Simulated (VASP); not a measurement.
# Te (R-3m) in VASP: single point with LDA

Aim: the single point of Te with LDA.

Program: VASP 6.6.1. These are calculated values, not measurements. Logs are shortened: lines on timing, memory, paths and dates and some standing lists are left out, and cuts for length are marked.

## Step 1: The cell of the first run

The structure is trigonal, space group R-3m (No. 166). Conventional cell: a = 4.612 Å, b = 4.612 Å, c = 5.073 Å, α = 90.00°, β = 90.00°, γ = 120.00°. Within 4.4 Å of Te (site symmetry -3m) lie 12 Te at 3.15 to 4.30 Å.

## Step 2: Single point, LDA

The input, INCAR:

```
SYSTEM = Te
ALGO     = Normal         ! electronic algorithm
EDIFF    = 1E-6           ! SCF threshold, eV
ENCUT    = 500            ! plane-wave cutoff, eV
GGA      = CA             ! functional
GGA_COMPAT= .False.      
ISIF     = 2              ! what is computed and relaxed
ISMEAR   = 0              ! smearing method
LASPH    = .True.         ! aspherical terms in the spheres
LCHARG   = .False.        ! write CHGCAR
LREAL    = .False.        ! projectors in reciprocal space
LWAVE    = .False.        ! write WAVECAR
NBANDS   = 9              ! bands
NELM     = 120            ! most SCF steps
PREC     = Accurate       ! precision mode
SIGMA    = 0.15           ! smearing width, eV
```

The input, KPOINTS:

```
k-points
0
Gamma
  18 18 18
  0 0 0
```

The input, POSCAR:

```
Te
1.0
    2.3059043427      1.3313144930      1.6909537039
   -2.3059043427      1.3313144930      1.6909537039
    0.0000000000     -2.6626289859      1.6909537039
Te
1
Direct
    0.5000000000      0.5000000000      0.5000000000
```

Potentials or basis: VASP PAW LDA potentials, release 64 (Te).

Command:

```bash
$ cat potpaw_LDA.64/Te/POTCAR > POTCAR
$ mpirun -np 1 vasp_std > vasp.out
```

OUTCAR:

```text
SYSTEM = Te
   EDIFF = 1E-6
   ENCUT = 500
   GGA = CA
   ISIF = 2
   ISMEAR = 0
   LASPH = .True.
   LREAL = .False.
   NELM = 120
   PREC = Accurate

 ion  position               nearest neighbor table
   1  0.500  0.500  0.500-

  LATTYP: Found a trigonal (rhomboedric) cell.
 ALAT       =     3.1541904739
 COS(alpha) =    -0.0688991668

  Lattice vectors:

 A1 = (   2.3059043427,   1.3313144930,   1.6909537039)
 A2 = (  -2.3059043427,   1.3313144930,   1.6909537039)
 A3 = (   0.0000000000,  -2.6626289859,   1.6909537039)

Analysis of symmetry for initial positions (statically):
=====================================================================
 Subroutine PRICEL returns:
 Original cell was already a primitive cell.

 Routine SETGRP: Setting up the symmetry group for a
 trigonal (rhombohedral) supercell.

 Subroutine GETGRP returns: Found 12 space group operations
 (whereof 12 operations were pure point group operations)
 out of a pool of 12 trial point group operations.

The static configuration has the point symmetry D_3d.

Analysis of symmetry for dynamics (positions and initial velocities):
=====================================================================
 Subroutine PRICEL returns:
 Original cell was already a primitive cell.

 Routine SETGRP: Setting up the symmetry group for a
 trigonal (rhombohedral) supercell.

 Subroutine GETGRP returns: Found 12 space group operations
 (whereof 12 operations were pure point group operations)
 out of a pool of 12 trial point group operations.

The dynamic configuration has the point symmetry D_3d.

 Subroutine INISYM returns: Found 12 space group operations
 (whereof 12 operations are pure point group operations),
 and found     1 'primitive' translations

----------------------------------------------------------------------------------------

                                     Primitive cell

  volume of cell :      31.1462

  direct lattice vectors                    reciprocal lattice vectors
     2.305904343  1.331314493  1.690953704     0.216834667  0.125189553  0.197127415
    -2.305904343  1.331314493  1.690953704    -0.216834667  0.125189553  0.197127415
     0.000000000 -2.662628986  1.690953704     0.000000000 -0.250379107  0.197127415

  length of vectors
     3.154190474  3.154190474  3.154190474     0.318667405  0.318667405  0.318667405

  position of ions in fractional coordinates (direct lattice)
     0.500000000  0.500000000  0.500000000

  ion indices of the primitive-cell ions
   primitive index   ion index
                 1           1

----------------------------------------------------------------------------------------

 KPOINTS: k-points

Automatic generation of k-mesh.
 Grid dimensions read from file:
 generate k-points for:   18   18   18

 Generating k-lattice:

  Cartesian coordinates                     Fractional coordinates (reciprocal lattice)
     0.012046370  0.006954975  0.010951523     0.055555556 -0.000000000 -0.000000000
    -0.012046370  0.006954975  0.010951523    -0.000000000  0.055555556 -0.000000000
     0.000000000 -0.013909950  0.010951523     0.000000000  0.000000000  0.055555556

  Length of vectors
     0.017703745  0.017703745  0.017703745

  Shift w.r.t. Gamma in fractional coordinates (k-lattice)
     0.000000000  0.000000000  0.000000000

 Subroutine IBZKPT returns following result:
 ===========================================

 Found    580 irreducible k-points:

 Following reciprocal coordinates:
            Coordinates               Weight
  0.000000  0.000000  0.000000      1.000000
  0.055556 -0.000000  0.000000      6.000000
  0.111111 -0.000000  0.000000      6.000000
  0.166667 -0.000000 -0.000000      6.000000
  0.222222 -0.000000  0.000000      6.000000
  0.277778 -0.000000 -0.000000      6.000000
[... 16 lines left out ...]
 -0.277778  0.055556  0.000000     12.000000
 -0.222222  0.055556 -0.000000     12.000000
 [... further k-points ...]
   k-points           NKPTS =    580   k-points in BZ     NKDIM =    580   number of bands    NBANDS=      9
   number of dos      NEDOS =    301   number of ions     NIONS =      1
   total plane-waves  NPLWV =  13824
   dimension x,y,z NGX =    24 NGY =   24 NGZ =   24
   dimension x,y,z NGXF=    48 NGYF=   48 NGZF=   48
   ions per type =               1
   NGX,Y,Z   is equivalent  to a cutoff of  12.65, 12.65, 12.65 a.u.
   NGXF,Y,Z  is equivalent  to a cutoff of  25.30, 25.30, 25.30 a.u.
 SYSTEM =  Te
   PREC   = accura    normal or accurate (medium, high low for compatibility)
   ISTART =      0    job   : 0-new  1-cont  2-samecut
   ICHARG =      2    charge: 1-file 2-atom 10-const
   ISPIN  =      1    spin polarized calculation?
   LNONCOLLINEAR =      F non collinear calculations
   LSORBIT =      F    spin-orbit coupling
   LASPH  =      T    aspherical Exc in radial PAW
   ENCUT  =  500.0 eV  36.75 Ry    6.06 a.u.   5.75  5.75  5.75*2*pi/ulx,y,z
   NELM   =    120;   NELMIN=  2; NELMDL= -5     # of ELM steps
   EDIFF  = 0.1E-05   stopping-criterion for ELM
   LREAL  =      F    real-space projection
   EDIFFG = 0.1E-04   stopping-criterion for IOM
   NSW    =      0    number of steps for IOM
   IBRION =     -1    ionic relax: 0-MD 1-quasi-New 2-CG
   NFREE  =      0    steps in history (QN), initial steepest desc. (CG)
   ISIF   =      2    stress and relaxation
   ISYM   =      2    0-nonsym 1-usesym 2-fastsym
   POTIM  = 0.5000    time-step for ionic-motion
   TEBEG  =    0.0;   TEEND  =   0.0 temperature during run
   PSTRESS=    0.0 pullay stress
   NELECT =       6.0000    total number of electrons
   NUPDOWN=      -1.0000    fix difference up-down
   EMIN   =  10.00;   EMAX   =-10.00  energy-range for DOS
   EFERMI =   0.00;   METHOD = LEGACY
   ISMEAR =     0;   SIGMA  =   0.15  broadening in eV -4-tet -1-fermi 0-gaus
   EFERMI_NEDOS =   21; number of points for ismear=-14 and -15
   IALGO  =     38    algorithm
   IMIX   =      4    mixing-type and parameters
     AMIX     =   0.40;   BMIX     =  1.00
     AMIX_MAG =   1.60;   BMIX_MAG =  1.00
  volume/ion in A,a.u.               =      31.15       210.18
  Fermi-wavevector in a.u.,A,eV,Ry     =   0.945490  1.786717 12.162947  0.893951
  Thomas-Fermi vector in A             =   2.073397
   LORBIT       =      0    0 simple, 1 ext, 2 COOP (PROOUT), +10 PAW based schemes
   GGA     = CA    functional components
   LHFCALC =     F    Hartree Fock is set to
   AEXX    =    0.0000 exact exchange contribution
   IVDW    =     0    specifies the selected vdW correction
   LEPSILON=     F    determine dielectric tensor
   LRPA    =     F    only Hartree local field effects (RPA)
 non-spin polarized calculation
 Gauss-broadening in eV      SIGMA  =   0.15
  energy-cutoff  :      500.00
  volume of cell :       31.15
 maximum number of plane-waves:       810
   NGX = 11   NGY = 11   NGZ = 11

 number of electron       5.9999999 magnetization

 Free energy of the ion-electron system (eV)
  ---------------------------------------------------
  ext. energy  EPLUGINS =         0.00000000
  ---------------------------------------------------
  free energy    TOTEN  =        -3.78165630 eV

  energy without entropy =       -3.77432720  energy(sigma->0) =       -3.77799175

 E-fermi :   6.9271     XC(G=0):  -9.7089

 val. band max:        6.9227864649   @ k =  -0.1667   0.3889   0.1667
 cond. band min:       6.9281939781   @ k =   0.2222   0.1111   0.0556
 fundamental gap:      0.0054075132
 Fermi energy:         6.9271276795

 k-point     1 :       0.0000    0.0000    0.0000
  band No.  band energies     occupation
      1      -7.0474      2.00000
      2       7.8907      0.00000
      3       8.3559      0.00000
      4       8.3559      0.00000
      5      13.0202      0.00000
      6      13.0202      0.00000
      7      13.5095      0.00000
      8      23.7321      0.00000
      9      23.8128      0.00000

 k-point     2 :       0.0556   -0.0000    0.0000
  band No.  band energies     occupation
      1      -7.0088      2.00000
      2       7.6273      0.00000
      3       8.1735      0.00000
      4       8.3881      0.00000
      5      13.0564      0.00000
      6      13.2786      0.00000
      7      13.8417      0.00000
      8      22.6244      0.00000
      9      22.7233      0.00000

 k-point     3 :       0.1111   -0.0000    0.0000
  band No.  band energies     occupation
      1      -6.8938      2.00000
      2       6.6424      1.99274
      3       8.1942      0.00000
      4       8.4828      0.00000
      5      13.1636      0.00000
      6      13.4864      0.00000
      7      15.0242      0.00000
      8      21.5231      0.00000
      9      21.6322      0.00000

 k-point     4 :       0.1667   -0.0000   -0.0000
  band No.  band energies     occupation
      1      -6.7064      2.00000
      2       5.4369      2.00000
      3       8.3311      0.00000
      4       8.6342      0.00000
      5      13.3378      0.00000
      6      13.7132      0.00000
      7      16.5374      0.00000
      8      20.5123      0.00000
      9      20.6126      0.00000

 k-point     5 :       0.2222   -0.0000    0.0000
  band No.  band energies     occupation
      1      -6.4545      2.00000
      2       4.2335      2.00000
      3       8.5223      0.00000
      4       8.8317      0.00000
      5      13.5708      0.00000
      6      14.0133      0.00000
      7      17.9776      0.00000
      8      19.6958      0.00000
      9      19.7611      0.00000

 k-point     6 :       0.2778   -0.0000   -0.0000
  band No.  band energies     occupation
      1      -6.1519      2.00000
      2       3.1140      2.00000
      3       8.7450      0.00000
      4       9.0591      0.00000
      5      13.8467      0.00000
      6      14.3896      0.00000
      7      18.2262      0.00000
      8      18.9149      0.00000
      9      20.0991      0.00000
[... 169 lines left out ...]
 k-point    21 :      -0.3889    0.0556    0.0000
  band No.  band energies     occupation
      1      -5.4859      2.00000
      2       1.4180      2.00000
      3       9.0128      0.00000
      4       9.4368      0.00000
      5      14.5512      0.00000
      6      15.3472      0.00000
      7      16.2064      0.00000
      8      17.6562      0.00000
      9      19.5472      0.00000

 k-point    22 :      -0.3333    0.0556    0.0000
  band No.  band energies     occupation
      1      -5.8026      2.00000
      2       2.2190      2.00000
      3       8.8285      0.00000
      4       9.2321      0.00000
      5      14.2693      0.00000
      6      14.8787      0.00000
      7      16.6550      0.00000
      8      18.0568      0.00000
      9      20.3563      0.00000

 k-point    23 :      -0.2778    0.0556    0.0000
  band No.  band energies     occupation
      1      -6.1311      2.00000
      2       3.2100      2.00000
      3       8.5922      0.00000
      4       8.9975      0.00000
      5      13.9703      0.00000
      6      14.4812      0.00000
      7      17.2414      0.00000
      8      18.6503      0.00000
      9      20.2386      0.00000

 k-point    24 :      -0.2222    0.0556   -0.0000
  band No.  band energies     occupation
      1      -6.4314      2.00000
      2       4.3356      2.00000
      3       8.3432      0.00000
      4       8.7665      0.00000
      5      13.6947      0.00000
      6      14.1668      0.00000
      7      17.5341      0.00000
      8      18.9018      0.00000
      9      19.7558      0.00000

 [... further k-points ...]

------------------------ aborting loop because EDIFF is reached ----------------------------------------

  FORCE on cell =-STRESS in cart. coord.  units (eV):
  Direction    XX          YY          ZZ          XY          YZ          ZX
  --------------------------------------------------------------------------------------
  -------------------------------------------------------------------------------------
  Total       -0.2661865     -0.2661865     -0.1786160      0.0000000     -0.0000000      0.0000000
  in kB      -13.6927838    -13.6927838     -9.1881090      0.0000000     -0.0000000      0.0000000
  external PRESSURE =     -12.1912255 kB  Pullay stress =       0.0000000 kB

 VOLUME and BASIS-vectors are now :
 -----------------------------------------------------------------------------
  energy-cutoff  :      500.00
  volume of cell :       31.15
      direct lattice vectors                 reciprocal lattice vectors
     2.305904343  1.331314493  1.690953704     0.216834667  0.125189553  0.197127415
    -2.305904343  1.331314493  1.690953704    -0.216834667  0.125189553  0.197127415
     0.000000000 -2.662628986  1.690953704     0.000000000 -0.250379107  0.197127415

 POSITION                                       TOTAL-FORCE (eV/Angst)
 -----------------------------------------------------------------------------------
      0.00000      0.00000      2.53643         0.000000      0.000000     -0.000000
 -----------------------------------------------------------------------------------
    total drift:                                0.000000      0.000000     -0.000000

  FREE ENERGIE OF THE ION-ELECTRON SYSTEM (eV)
  ---------------------------------------------------
  free  energy   TOTEN  =        -3.7816563042 eV

  energy  without entropy=       -3.7743271966  energy(sigma->0) =       -3.77799175
```

Run time: 48 s. Hardware: 1 thread of Intel Xeon 8481C, shared host; peak memory 0.25 GiB.

What came out:

```yaml
Free_energy: -3.7817 eV
Pressure: -1.2 GPa
Band_gap_on_the_k_mesh: zero (bands 3 and 4 overlap by 4.91 eV)
```

Caveat: spin-orbit coupling is left out, which moves the levels of the heavy elements.
